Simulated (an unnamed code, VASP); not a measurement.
**Two plane-wave programs on BaTe**

Contents of INCAR:

```
PREC = Accurate
ENCUT = 520
EDIFF = 1E-6
ISMEAR = -1
SIGMA = 0.02
LREAL = False
LASPH = True
NELM = 100
ALGO = Normal
ISIF = 2
LWAVE = False
LCHARG = False
GGA = PE
NBANDS = 15
```

The input KPOINTS:

```
Automatic mesh
0
Gamma
  6 6 6
```

The input POSCAR:

```
BaTe
1.0
    0.0000000000      3.5323868441      3.5323868441
    3.6743887952      0.0000000000      3.5323868441
    3.6743887952      3.5323868441      0.0000000000
Ba Te
1 1
Direct
    0.0000000000      0.0000000000      0.0000000000
    0.5000000000      0.5000000000      0.5000000000
```

Input for the unnamed code:

```yaml
crystal:
  lattice:
    - [0.0, 3.5323868441, 3.5323868441]
    - [3.6743887952, 0.0, 3.5323868441]
    - [3.6743887952, 3.5323868441, 0.0]
  atoms:
    - { symbol: Ba, position: [0.0, 0.0, 0.0] }
    - { symbol: Te, position: [0.5, 0.5, 0.5] }
kpoints:
  mp_grid: { grid: [6, 6, 6] }
  band_path:
    path:
      - [0.0, 0.0, 0.0]
      - [0.5, 0.0, 0.5]
      - [0.625, 0.25, 0.625]
      - [0.375, 0.375, 0.75]
      - [0.5, 0.5, 0.5]
      - [0.5, 0.25, 0.75]
    npoints: 1
hamiltonian:
  xc: pbe
scf:
  occupations: { method: fermi_dirac, width: 0.02 }
  n_extra_bands: 4
output:
  forces: true
  stress: true
  eigenvalues: true
```

Change from the starting cell: uniaxial_x strain +4.0%.

Alike in both runs: task single point; functional PBE; k mesh 6 × 6 × 6; occupations fermi-dirac, width 0.02 eV; no spin polarisation.

|  | VASP | unnamed code |
| --- | --- | --- |
| version | VASP 6.6.1 | unnamed code |
| potentials or method | VASP PAW PBE potentials, release 64 (Ba_sv, Te) | plane waves, PAW |
| plane-wave cutoff (eV) | 520 | 420 |
| valence electrons in the cell | 16 | 26 |

The unnamed code gave:

| Property | Result |
| --- | --- |
| gap on the k mesh at the Fermi level (eV) | 1.70 |
| pressure (GPa) | -0.9 |
| traceless stress, the component that is largest in VASP (GPa) | -1.12 |

**Question.** Which values does VASP return?

**Answer.** gap on the k mesh at the Fermi level (eV): 1.63; pressure (GPa): -0.7; traceless stress, the component that is largest in VASP (GPa): -1.20.

VASP's potentials hold 16 valence electrons a cell and the unnamed code's 26, so a difference there can come from the potentials and not from the codes.

Spin-orbit coupling is off throughout.
